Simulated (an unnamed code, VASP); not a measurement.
**MgO2: VASP beside the unnamed code**

POSCAR

```
MgO2
1.0
    1.6288324313      0.9404068427      3.4415691918
   -1.6288324313      0.9404068427      3.4415691918
    0.0000000000     -1.8808136853      3.4415691918
Mg O
1 2
Direct
    0.0000000000      0.0000000000      0.0000000000
    0.4287860000      0.4287860000      0.4287860000
    0.5712140000      0.5712140000      0.5712140000
```

Contents of INCAR.step1:

```
PREC = Accurate
ENCUT = 920
ISMEAR = 0
SIGMA = 0.05
LREAL = False
LASPH = True
NELM = 120
NBANDS = 18
GGA = PE
ALGO = Normal
EDIFF = 1E-5
LWAVE = True
LCHARG = False
GGA_COMPAT = False
```

The input INCAR.step2:

```
PREC = Accurate
ENCUT = 920
EDIFF = 1E-6
ISMEAR = 0
SIGMA = 0.05
LREAL = False
LASPH = True
NELM = 120
ALGO = Normal
ISIF = 2
LWAVE = False
LCHARG = False
METAGGA = R2SCAN
LMIXTAU = True
NBANDS = 18
ISTART = 1
GGA_COMPAT = False
```

File KPOINTS:

```
regular mesh
0
Gamma
  12 12 12
```

Input for the unnamed code:

```yaml
crystal:
  lattice:
    - [1.6288324313, 0.9404068427, 3.4415691918]
    - [-1.6288324313, 0.9404068427, 3.4415691918]
    - [0.0, -1.8808136853, 3.4415691918]
  atoms:
    - { symbol: Mg, position: [0.0, 0.0, 0.0] }
    - { symbol: O, position: [0.428786, 0.428786, 0.428786] }
    - { symbol: O, position: [0.571214, 0.571214, 0.571214] }
basis:
  ecutwfc: 500
kpoints:
  mp_grid: { grid: [12, 12, 12] }
hamiltonian:
  xc: r2scan
scf:
  occupations: { method: gaussian, width: 0.05 }
output:
  forces: true
  stress: true
  eigenvalues: true
```

Change from the starting cell: strain +0.015 along x and y, -0.015 along z, atoms carried along.

Alike in both runs: task single point; functional r2SCAN; k mesh 12 × 12 × 12; occupations gaussian, width 0.05 eV; no spin polarisation.

|  | VASP | unnamed code |
| --- | --- | --- |
| version | VASP 6.6.1 | unnamed code |
| potentials or method | VASP PAW PBE potentials, release 64 (Mg_sv, O) | scalar-relativistic, plane waves, PAW |
| plane-wave cutoff (eV) | 920 | 500 |
| valence electrons in the cell | 22 | 22 |

The unnamed code gave:

* gap on the k mesh at the Fermi level (eV): 3.30
* least direct gap on the mesh (eV): 3.30
* pressure (GPa): -5.5
* traceless stress, the component that is largest in VASP (GPa): 6.20
* rms of the force components (eV/Å): 0.186

Q: What did VASP give for the same quantities?

A: gap on the k mesh at the Fermi level (eV): 3.29; least direct gap on the mesh (eV): 3.29; pressure (GPa): -4.7; traceless stress, the component that is largest in VASP (GPa): 7.35; rms of the force components (eV/Å): 0.287.

VASP's potentials were made for PBE, not for r2SCAN. Atom by atom the forces differ by 0.101 eV/Å (rms over components). With one functional, cell and mesh, what is left measures potentials, basis and numerics.

How long it took:

|  | VASP | unnamed code |
| --- | --- | --- |
| wall time | not given | 5.7 s |
| run on | 1 core | 1 thread |
| processor | Intel Xeon Platinum 8488C (Sapphire Rapids) | Intel Xeon 6975P-C (Granite Rapids) |
| launch command | `mpirun -np 1 vasp_std > vasp.out` | `dft run input.yaml --threads 1 --pin off --max-ram 2560MiB --backend cpu --events-out ev --progress --plain --runs-dir out` |

Each time is that of a single run on a host shared with other jobs, which can slow it. A time includes anything else that the run computed. The unnamed code was a development build. These times show the scale of the cost.
